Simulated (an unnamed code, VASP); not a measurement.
**Cd in VASP and in the unnamed code**

```xyz
5
Lattice="2.9791 0.0000 0.0000 -1.4895 2.5800 0.0000 0.0000 0.0000 27.3874" Properties=species:S:1:pos:R:3 pbc="T T T"
Cd    0.0000    0.0000    8.1877
Cd    0.0000    1.7200   10.9714
Cd    0.0000    0.0000   13.6937
Cd    0.0000    1.7200   16.4160
Cd    0.0000    0.0000   19.1997
```

Alike in both runs: task single point; functional r2SCAN; k mesh 16 × 16 × 1; occupations fermi-dirac, width 0.1 eV; no spin polarisation.

|  | VASP | unnamed code |
| --- | --- | --- |
| version | VASP 6.6.1 | unnamed code |
| potentials or method | VASP PAW PBE potentials, release 64 (Cd) | PAW with the unnamed code's default frozen-core files, scalar-relativistic |
| plane-wave cutoff (eV) | 520 | 500 |
| valence electrons in the cell | 60 | 100 |

The unnamed code gave:

```
rms of the force components (eV/Å) : 0.002
```

Q: What did VASP give for the same quantities?

A: rms of the force components (eV/Å): 0.006.

VASP's potentials were made for PBE, not for r2SCAN. Atom by atom the forces differ by 0.004 eV/Å (rms over components). The functional is the same, so the differences come from potentials, cutoffs and numerics. VASP's potentials hold 60 valence electrons a cell and the unnamed code's 100, so a difference there can come from the potentials and not from the codes. The unnamed code's warnings: slab cell height set, structure snapped to symmetry, xc potential rough in thin density.

Time and hardware:

- unnamed code: 81 s of wall time on 2 threads of an Arm Neoverse V2, started by `dft run input.yaml --threads 2 --pin off --max-ram 4096MiB --backend cpu --events-out ev --progress --plain --runs-dir out`.

Each time is that of a single run on a host shared with other jobs, which can slow it. A run may also have computed things that aren't shown. The unnamed code was a development build.
